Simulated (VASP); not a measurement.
# PtS2 (P-3m1) in VASP: further runs

Runs on PtS2. Level: PBE. Tasks: single point.

All numbers are computed with VASP 6.6.1; they aren't measurements. Logs are shortened: lines on timing, memory, paths and dates and some standing lists are left out, and cuts for length are marked.

### 1 The cell of the first run

Symmetry: P-3m1, No. 164, trigonal system. Conventional cell: a = 3.519 Å, b = 3.519 Å, c = 5.005 Å, α = 90.00°, β = 90.00°, γ = 120.00°. Within 3.1 Å of Pt (site symmetry -3m) lie 6 S at 2.33 Å. Within 3.1 Å of S (site symmetry 3m) lie 3 Pt at 2.33 Å and 3 S at 3.05 Å.

### 2 Single point, PBE

Input file INCAR:

```
SYSTEM = PtS2
PREC = Accurate
ENCUT = 500
EDIFF = 1E-6
ISMEAR = 0
SIGMA = 0.1
LREAL = .False.
LASPH = .True.
NELM = 120
ALGO = Normal
ISIF = 2
LWAVE = .False.
LCHARG = .True.
GGA = PE
LELF = .True.
LVHAR = .True.
NBANDS = 18
GGA_COMPAT = .False.
```

Input file KPOINTS:

```
Automatic mesh
0
Gamma
  8 8 5
  0 0 0
```

Input file POSCAR:

```
PtS2
1.0
    3.5194194177      0.0000000000      0.0000000000
   -1.7597097089      3.0479064130      0.0000000000
    0.0000000000      0.0000000000      5.0049815314
Pt S
1 2
Direct
    0.0000000000      0.0000000000      0.0000000000
    0.3333333333      0.6666666667      0.2270000000
    0.6666666667      0.3333333333      0.7730000000
```

Potentials or basis: VASP PAW PBE potentials, release 64 (Pt, S).

Run with:

```sh
> cat potpaw_PBE.64/Pt/POTCAR potpaw_PBE.64/S/POTCAR > POTCAR
> mpirun -np 1 vasp_std > vasp.out
```

OUTCAR:

```text
SYSTEM = PtS2
   PREC = Accurate
   ENCUT = 500
   EDIFF = 1E-6
   ISMEAR = 0
   LREAL = .False.
   LASPH = .True.
   NELM = 120
   ISIF = 2
   GGA = PE

 ion  position               nearest neighbor table
   1  0.000  0.000  0.000-   2 2.33   3 2.33   3 2.33   2 2.33   3 2.33   2 2.33
   2  0.333  0.667  0.227-   1 2.33   1 2.33   1 2.33
   3  0.667  0.333  0.773-   1 2.33   1 2.33   1 2.33

  LATTYP: Found a hexagonal cell.
 ALAT       =     3.5194194177
 C/A-ratio  =     1.4221043125

  Lattice vectors:

 A1 = (   3.5194194177,   0.0000000000,   0.0000000000)
 A2 = (  -1.7597097089,   3.0479064130,   0.0000000000)
 A3 = (   0.0000000000,   0.0000000000,   5.0049815314)

Analysis of symmetry for initial positions (statically):
=====================================================================
 Subroutine PRICEL returns:
 Original cell was already a primitive cell.

 Routine SETGRP: Setting up the symmetry group for a
 hexagonal supercell.

 Subroutine GETGRP returns: Found 12 space group operations
 (whereof 12 operations were pure point group operations)
 out of a pool of 24 trial point group operations.

The static configuration has the point symmetry D_3d.

Analysis of symmetry for dynamics (positions and initial velocities):
=====================================================================
 Subroutine PRICEL returns:
 Original cell was already a primitive cell.

 Routine SETGRP: Setting up the symmetry group for a
 hexagonal supercell.

 Subroutine GETGRP returns: Found 12 space group operations
 (whereof 12 operations were pure point group operations)
 out of a pool of 24 trial point group operations.

The dynamic configuration has the point symmetry D_3d.

 Subroutine INISYM returns: Found 12 space group operations
 (whereof 12 operations are pure point group operations),
 and found     1 'primitive' translations

----------------------------------------------------------------------------------------

                                     Primitive cell

  volume of cell :      53.6877

  direct lattice vectors                    reciprocal lattice vectors
     3.519419418  0.000000000  0.000000000     0.284137774  0.164047032  0.000000000
    -1.759709709  3.047906413  0.000000000     0.000000000  0.328094063  0.000000000
     0.000000000  0.000000000  5.004981531     0.000000000  0.000000000  0.199800937

  length of vectors
     3.519419418  3.519419236  5.004981531     0.328094047  0.328094063  0.199800937

  position of ions in fractional coordinates (direct lattice)
     0.000000000  0.000000000  0.000000000
     0.333333333  0.666666667  0.227000000
     0.666666667  0.333333333  0.773000000

  ion indices of the primitive-cell ions
   primitive index   ion index
                 1           1
                 2           2
                 3           3

----------------------------------------------------------------------------------------

 KPOINTS: Automatic mesh

Automatic generation of k-mesh.
 Grid dimensions read from file:
 generate k-points for:    8    8    5

 Generating k-lattice:

  Cartesian coordinates                     Fractional coordinates (reciprocal lattice)
     0.035517222  0.020505879  0.000000000     0.125000000  0.000000000  0.000000000
     0.000000000  0.041011758  0.000000000     0.000000000  0.125000000  0.000000000
     0.000000000  0.000000000  0.039960187     0.000000000  0.000000000  0.200000000

  Length of vectors
     0.041011756  0.041011758  0.039960187

  Shift w.r.t. Gamma in fractional coordinates (k-lattice)
     0.000000000  0.000000000  0.000000000

 Subroutine IBZKPT returns following result:
 ===========================================

 Found     40 irreducible k-points:

 Following reciprocal coordinates:
            Coordinates               Weight
  0.000000  0.000000  0.000000      1.000000
  0.125000  0.000000  0.000000      6.000000
  0.250000  0.000000  0.000000      6.000000
  0.375000  0.000000  0.000000      6.000000
  0.500000  0.000000  0.000000      3.000000
  0.125000  0.125000  0.000000      6.000000
[... 16 lines left out ...]
 -0.125000  0.500000  0.200000     12.000000
  0.250000  0.250000  0.200000     12.000000
 [... further k-points ...]
   k-points           NKPTS =     40   k-points in BZ     NKDIM =     40   number of bands    NBANDS=     18
   number of dos      NEDOS =    301   number of ions     NIONS =      3
   total plane-waves  NPLWV =  31360
   dimension x,y,z NGX =    28 NGY =   28 NGZ =   40
   dimension x,y,z NGXF=    56 NGYF=   56 NGZF=   80
   ions per type =               1   2
   NGX,Y,Z   is equivalent  to a cutoff of  13.23, 13.23, 13.29 a.u.
   NGXF,Y,Z  is equivalent  to a cutoff of  26.45, 26.45, 26.57 a.u.
 SYSTEM =  PtS2
   PREC   = accura    normal or accurate (medium, high low for compatibility)
   ISTART =      0    job   : 0-new  1-cont  2-samecut
   ICHARG =      2    charge: 1-file 2-atom 10-const
   ISPIN  =      1    spin polarized calculation?
   LNONCOLLINEAR =      F non collinear calculations
   LSORBIT =      F    spin-orbit coupling
   LASPH  =      T    aspherical Exc in radial PAW
   ENCUT  =  500.0 eV  36.75 Ry    6.06 a.u.   6.42  6.42  9.13*2*pi/ulx,y,z
   NELM   =    120;   NELMIN=  2; NELMDL= -5     # of ELM steps
   EDIFF  = 0.1E-05   stopping-criterion for ELM
   LREAL  =      F    real-space projection
   EDIFFG = 0.1E-04   stopping-criterion for IOM
   NSW    =      0    number of steps for IOM
   IBRION =     -1    ionic relax: 0-MD 1-quasi-New 2-CG
   NFREE  =      0    steps in history (QN), initial steepest desc. (CG)
   ISIF   =      2    stress and relaxation
   ISYM   =      2    0-nonsym 1-usesym 2-fastsym
   POTIM  = 0.5000    time-step for ionic-motion
   TEBEG  =    0.0;   TEEND  =   0.0 temperature during run
   PSTRESS=    0.0 pullay stress
   NELECT =      22.0000    total number of electrons
   NUPDOWN=      -1.0000    fix difference up-down
   EMIN   =  10.00;   EMAX   =-10.00  energy-range for DOS
   EFERMI =   0.00;   METHOD = LEGACY
   ISMEAR =     0;   SIGMA  =   0.10  broadening in eV -4-tet -1-fermi 0-gaus
   EFERMI_NEDOS =   21; number of points for ismear=-14 and -15
   IALGO  =     38    algorithm
   IMIX   =      4    mixing-type and parameters
     AMIX     =   0.40;   BMIX     =  1.00
     AMIX_MAG =   1.60;   BMIX_MAG =  1.00
  volume/ion in A,a.u.               =      17.90       120.77
  Fermi-wavevector in a.u.,A,eV,Ry     =   1.215973  2.297856 20.117450  1.478591
  Thomas-Fermi vector in A             =   2.351343
   LORBIT       =      0    0 simple, 1 ext, 2 COOP (PROOUT), +10 PAW based schemes
   GGA     = PE    functional components
   LHFCALC =     F    Hartree Fock is set to
   AEXX    =    0.0000 exact exchange contribution
   IVDW    =     0    specifies the selected vdW correction
   LEPSILON=     F    determine dielectric tensor
   LRPA    =     F    only Hartree local field effects (RPA)
 non-spin polarized calculation
 Gauss-broadening in eV      SIGMA  =   0.10
  energy-cutoff  :      500.00
  volume of cell :       53.69
 maximum number of plane-waves:      1381
 NGX is ok and might be reduce to    28

 number of electron      22.0000002 magnetization

 Free energy of the ion-electron system (eV)
  ---------------------------------------------------
  ext. energy  EPLUGINS =         0.00000000
  ---------------------------------------------------
  free energy    TOTEN  =       -15.18255625 eV

  energy without entropy =      -15.18255625  energy(sigma->0) =      -15.18255625

 E-fermi :   7.4865     XC(G=0): -10.6757

 val. band max:        6.9804892900   @ k =   0.0000   0.1250   0.2000
 cond. band min:       7.9849515644   @ k =   0.0000   0.2500   0.2000
 fundamental gap:      1.0044622744
 Fermi energy:         7.4864574436

 k-point     1 :       0.0000    0.0000    0.0000
  band No.  band energies     occupation
      1      -8.7246      2.00000
      2      -5.3528      2.00000
      3      -0.1914      2.00000
      4      -0.1914      2.00000
      5      -0.0631      2.00000
      6       2.9314      2.00000
[... 10 lines left out ...]
     17      14.9435      0.00000
     18      19.1907      0.00000

 k-point     2 :       0.1250    0.0000    0.0000
  band No.  band energies     occupation
      1      -8.5091      2.00000
      2      -5.4959      2.00000
      3      -0.0456      2.00000
      4      -0.0173      2.00000
      5       0.1550      2.00000
      6       2.6197      2.00000
[... 10 lines left out ...]
     17      15.6104      0.00000
     18      17.8447      0.00000

 k-point     3 :       0.2500    0.0000    0.0000
  band No.  band energies     occupation
      1      -7.9167      2.00000
      2      -5.8169      2.00000
      3       0.2820      2.00000
      4       0.3093      2.00000
      5       0.8187      2.00000
      6       1.7078      2.00000
[... 10 lines left out ...]
     17      16.1709      0.00000
     18      16.3749      0.00000

 k-point     4 :       0.3750    0.0000    0.0000
  band No.  band energies     occupation
      1      -7.1466      2.00000
      2      -6.1389      2.00000
      3      -0.1899      2.00000
      4       0.6126      2.00000
      5       1.4162      2.00000
      6       1.8131      2.00000
[... 375 lines left out ...]
      4       0.5928      2.00000
      5       1.6824      2.00000
      6       1.9265      2.00000
[... 10 lines left out ...]
     17      16.2836      0.00000
     18      17.2003      0.00000

 k-point    23 :      -0.1250    0.5000    0.2000
  band No.  band energies     occupation
      1      -6.7692      2.00000
      2      -6.2100      2.00000
      3      -0.5398      2.00000
      4       0.5256      2.00000
      5       1.3621      2.00000
      6       2.4081      2.00000
[... 10 lines left out ...]
     17      17.1481      0.00000
     18      17.2656      0.00000

 k-point    24 :       0.2500    0.2500    0.2000
  band No.  band energies     occupation
      1      -6.7367      2.00000
      2      -6.2660      2.00000
      3       0.0361      2.00000
      4       0.4364      2.00000
      5       1.0173      2.00000
      6       2.0118      2.00000
[... 10 lines left out ...]
     17      16.4639      0.00000
     18      16.8241      0.00000

 [... further k-points ...]

------------------------ aborting loop because EDIFF is reached ----------------------------------------

  FORCE on cell =-STRESS in cart. coord.  units (eV):
  Direction    XX          YY          ZZ          XY          YZ          ZX
  --------------------------------------------------------------------------------------
  -------------------------------------------------------------------------------------
  Total        5.3080796      5.3080789      4.2523250     -0.0000000     -0.0000000      0.0000000
  in kB      158.4064551    158.4064334    126.9000813     -0.0000000     -0.0000000      0.0000000
  external PRESSURE =     147.9043233 kB  Pullay stress =       0.0000000 kB

 VOLUME and BASIS-vectors are now :
 -----------------------------------------------------------------------------
  energy-cutoff  :      500.00
  volume of cell :       53.69
      direct lattice vectors                 reciprocal lattice vectors
     3.519419418  0.000000000  0.000000000     0.284137774  0.164047032  0.000000000
    -1.759709709  3.047906413  0.000000000     0.000000000  0.328094063  0.000000000
     0.000000000  0.000000000  5.004981531     0.000000000  0.000000000  0.199800937

 POSITION                                       TOTAL-FORCE (eV/Angst)
 -----------------------------------------------------------------------------------
      0.00000      0.00000      0.00000        -0.000000      0.000000      0.000000
     -0.00000      2.03194      1.13613         0.000000     -0.000000      1.535935
      1.75971      1.01597      3.86885         0.000000      0.000000     -1.535935
 -----------------------------------------------------------------------------------
    total drift:                                0.000000     -0.000000      0.000000

  FREE ENERGIE OF THE ION-ELECTRON SYSTEM (eV)
  ---------------------------------------------------
  free  energy   TOTEN  =       -15.1825562524 eV

  energy  without entropy=      -15.1825562524  energy(sigma->0) =      -15.18255625
```

Wall time 42 s (1 thread of Intel Xeon 8481C, shared host); peak memory 0.19 GiB.

Results:

```
Free energy            : -15.1826 eV
Pressure               : 14.8 GPa
Largest force          : 1.536 eV/Å
Band gap on the k mesh : 1.00 eV (least direct gap 1.04 eV)
```

Forces on the atoms (eV/Å):
```
Pt   0.000  0.000  0.000
S    0.000  0.000  1.536
S    0.000  0.000 -1.536
```

Stress tensor (GPa, compression positive):
```
15.84  0.00  0.00
 0.00 15.84  0.00
 0.00  0.00 12.69
```

Levels at points of the mesh, in eV from the valence-band top:
```
           k point  band 8  band 9  band 10  band 11  band 12  band 13  band 14  band 15
(0.00, 0.00, 0.00)   -1.78   -1.12    -1.12    -0.09     2.56     2.56     4.82     5.99
(0.50, 0.00, 0.00)   -3.36   -3.26    -3.04    -2.33     1.88     2.97     5.64     6.59
```

Caveat: the cell stands under pressure; spin-orbit coupling is left out, which moves the levels of the heavy elements; forces of over 1 eV/Å act on the atoms, so gaps and moduli don't describe the material at rest.

### 3 Single point, PBE

This run uses another cell than the first one, of 18.63 Å³/atom.

Input file INCAR:

```
SYSTEM = PtS2
PREC = Accurate
ENCUT = 500
EDIFF = 1E-6
ISMEAR = 0
SIGMA = 0.1
LREAL = .FALSE.
LASPH = .TRUE.
NELM = 120
ALGO = Normal
ISIF = 2
LWAVE = .FALSE.
LCHARG = .FALSE.
GGA = PE
NBANDS = 18
GGA_COMPAT = .FALSE.
```

Input file KPOINTS:

```
regular mesh
0
G
  8 8 5
  0 0 0
```

Input file POSCAR:

```
PtS2
1.0
    3.5666655845      0.0000000000      0.0000000000
   -1.7833327923      3.0888227909      0.0000000000
    0.0000000000      0.0000000000      5.0721705089
Pt S
1 2
Direct
    0.0000000000      0.0000000000      0.0000000000
    0.3333333333      0.6666666667      0.2270000000
    0.6666666667      0.3333333333      0.7730000000
```

Potentials or basis: VASP PAW PBE potentials, release 64 (Pt, S).

Run with:

```sh
> cat potpaw_PBE.64/Pt/POTCAR potpaw_PBE.64/S/POTCAR > POTCAR
> mpirun -np 1 vasp_std > vasp.out
```

It took 41 s on 1 thread of Intel Xeon 8481C, shared host; peak memory 0.2 GiB.

It converged, with:

```yaml
Free_energy: -15.3359 eV
Pressure: 7.7 GPa
Largest_force: 0.916 eV/Å
Band_gap_on_the_k_mesh: 0.95 eV (least direct gap 1.00 eV)
```

Forces on the atoms (eV/Å):
```
Pt   0.000  0.000  0.000
S    0.000  0.000  0.916
S    0.000  0.000 -0.916
```

Levels at points of the mesh, in eV from the valence-band top:
```csv
k point,band 7,band 8,band 9,band 10,band 11,band 12,band 13,band 14,band 15,band 16
"(0.00, 0.00, 0.00)",-3.82,-1.71,-1.08,-1.08,-0.06,2.44,2.44,4.86,5.66,7.98
"(0.50, 0.00, 0.00)",-3.29,-3.18,-3.09,-2.87,-2.28,1.78,2.81,5.52,6.60,8.33
```

Caveat: the cell stands under pressure; spin-orbit coupling is left out, which moves the levels of the heavy elements. As with any semilocal functional, this PBE gap is likely too small.
